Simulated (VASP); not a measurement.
Crystal: Si3B5.

```
CELL_PARAMETERS angstrom
3.10267 0.02341 -0.03569
0.02341 3.21534 -0.01914
-0.10197 -0.05468 9.02814
ATOMIC_POSITIONS crystal
Si 0.99107 0.00699 0.00056
Si 0.49645 0.00609 0.19708
Si 0.98610 0.52296 0.80896
B 0.50765 0.47415 0.66665
B 0.49460 0.48859 0.33110
B 0.03899 0.49255 0.39605
B 0.99775 0.98523 0.50470
B 0.48740 0.02343 0.59491
```

- Program: VASP 6.6.1
- Task: relaxation of cell and atoms
- Functional: PBE
- Potentials or basis: VASP PAW PBE potentials, release 64 (Si, B)
- Cutoff: 600 eV
- k mesh: 6 × 6 × 4
- Occupations: gaussian, width 0.2 eV
- Spin: no spin polarisation

At the start: pressure 5.0 GPa; volume 11.26 Å³/atom.

Task: Where does the relaxation end?

Result: Over 58 steps the energy falls by 346.4 meV/atom and the volume is 10.88 Å³/atom (-3.3 %); space group P1 (No. 1, to 0.1 Å) before, C2 (No. 5, to 0.1 Å).

Step by step:
```
step  energy change (eV)  largest force (eV/Å)  pressure (GPa)  volume (Å³)
   1              0.0000                3.3701            5.04        90.05
   3             -0.5253                0.6352           -0.76        92.32
   5             -0.5702                0.4715           -0.46        92.00
   7             -0.5937                0.3457            0.77        91.17
   9             -0.6150                0.3348           -0.02        91.62
  11             -0.6624                0.4961           -1.03        92.09
  13             -0.6905                0.7020           -2.11        92.51
  15             -0.7181                0.7804           -2.32        92.41
  17             -0.7345                1.3980           -3.29        91.71
  19             -0.8044                1.1946           -2.61        91.62
  21             -0.8939                2.2030            0.55        87.18
  23             -1.0575                1.8008           -0.29        88.15
  25             -0.6765                5.5619           12.65        82.06
  27             -1.3327                1.7635            3.99        85.04
  29             -1.5426                1.3133            1.52        86.17
  31             -1.7897                0.6737           -2.86        88.48
  33             -1.9137                0.6859            2.30        85.87
  35             -2.3138                1.3704            1.51        86.26
  37             -2.4259                1.9882            1.59        86.29
  39             -2.4741                2.2332            1.56        86.48
  41             -2.5580                1.6649            0.72        86.91
  43             -2.6823                1.6295           -1.25        87.77
  45             -2.7325                0.6724           -0.68        87.34
  47             -2.7582                0.2018            0.38        86.77
  49             -2.7642                0.1553           -0.11        87.08
  51             -2.7670                0.0916           -0.09        87.10
  53             -2.7691                0.0588            0.18        86.93
  55             -2.7703                0.0680           -0.12        87.12
  57             -2.7711                0.0484            0.00        87.06
  58             -2.7713                0.0229            0.01        87.05
```

Final structure:
```xyz
8
Lattice="3.3133 0.2826 -0.2367 0.2691 3.3073 0.2323 -0.8220 0.8188 8.1260" Properties=species:S:1:pos:R:3 pbc="T T T"
Si    3.5534    3.5475    0.0008
Si    2.0589    3.3197    1.7845
Si    2.4934    2.8693    6.3387
B     0.7320    2.5890    5.2913
B     1.7588    1.5632    2.8304
B     0.1630    2.0007    3.5805
B     3.0989    3.9315    4.0556
B     1.1765    0.9943    4.5368
```

Caveat: an odd number of electrons without spin polarisation forces a metal; a magnetic or distorted state may lie lower.

Time and hardware: the PBE cell relaxation behind this (8 atoms in its input) took 40 min of wall time on one MPI rank of Intel Xeon 6975P-C (Granite Rapids). Command: `mpirun -np 1 vasp_std > vasp.out`. The host was shared with other jobs, which can slow a run.
